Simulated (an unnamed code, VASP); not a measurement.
# One calculation of EuBi, two programs

INCAR

```
PREC     = Accurate       # precision mode
ENCUT    = 690            # plane-wave cutoff, eV
EDIFF    = 1E-6           # SCF threshold, eV
ISMEAR   = 0              # smearing method
SIGMA    = 0.05           # smearing width, eV
LREAL    = F              # projectors in reciprocal space
LASPH    = T              # aspherical terms in the spheres
NELM     = 300            # most SCF steps
ALGO     = All            # electronic algorithm
ISIF     = 2              # what is computed and relaxed
LWAVE    = F              # write WAVECAR
LCHARG   = F              # write CHGCAR
GGA      = PE             # functional
NBANDS   = 40             # bands
GGA_COMPAT= F            
LMAXMIX  = 6              # l up to which the mixer works
ISEARCH  = 1            
KPAR     = 4
```

Contents of KPOINTS:

```
regular mesh
0
Gamma
  6 6 8
```

Contents of POSCAR:

```
EuBi
1.0
    5.4236294290      0.0000000000      0.0000000000
    0.0000000000      5.4236294290      0.0000000000
    0.0000000000      0.0000000000      4.4501224310
Eu Bi
2 2
Direct
    0.5000000000      0.0000000000      0.4999627119
    0.0000000000      0.5000000000      0.5000372881
    0.0000000000      0.0000000000      0.0000000000
    0.5000000000      0.5000000000      0.0000000000
```

Input for the unnamed code:

```yaml
crystal:
  lattice:
    - [5.423629429, 0.0, 0.0]
    - [0.0, 5.423629429, 0.0]
    - [0.0, 0.0, 4.450122431]
  atoms:
    - { symbol: Eu, position: [0.5, 0.0, 0.4999627119] }
    - { symbol: Eu, position: [0.0, 0.5, 0.5000372881] }
    - { symbol: Bi, position: [0.0, 0.0, 0.0] }
    - { symbol: Bi, position: [0.5, 0.5, 0.0] }
basis:
  ecutwfc: 420
  ecutrho_ratio: 4
kpoints:
  mp_grid: { grid: [6, 6, 8] }
hamiltonian:
  xc: pbe
scf:
  occupations: { method: gaussian, width: 0.05 }
output:
  forces: true
  stress: true
  eigenvalues: true
```

Alike in both runs: task single point; functional PBE; k mesh 6 × 6 × 8; occupations gaussian, width 0.05 eV; no spin polarisation.

|  | VASP | unnamed code |
| --- | --- | --- |
| version | VASP 6.6.1 | unnamed code |
| potentials or method | VASP PAW PBE potentials, release 64 (Eu, Bi_d) | scalar-relativistic, plane waves, PAW |
| plane-wave cutoff (eV) | 690 | 420 |
| valence electrons in the cell | 64 | 64 |

|  | VASP | unnamed code | unnamed code less VASP |
| --- | --- | --- | --- |
| gap on the k mesh at the Fermi level (eV) | none | none | - |
| pressure (GPa) | -2.9 | -2.8 | +0.07 |
| traceless stress, the component that is largest in VASP (GPa) | -1.61 | -1.58 | +0.027 |

A gap of «none» marks a metal or a gap that the smearing closes.

Spin-orbit coupling is off throughout.

Run times:

- unnamed code: 19 s of wall time on 2 threads of an Arm Neoverse V2, started by `dft run input.yaml --threads 2 --pin off --max-ram 2662MiB --backend cpu --events-out ev --progress --plain --runs-dir out`.

Each run was timed once on a shared host, so it is rough. A time includes anything else that the run computed. The unnamed code was a development build.
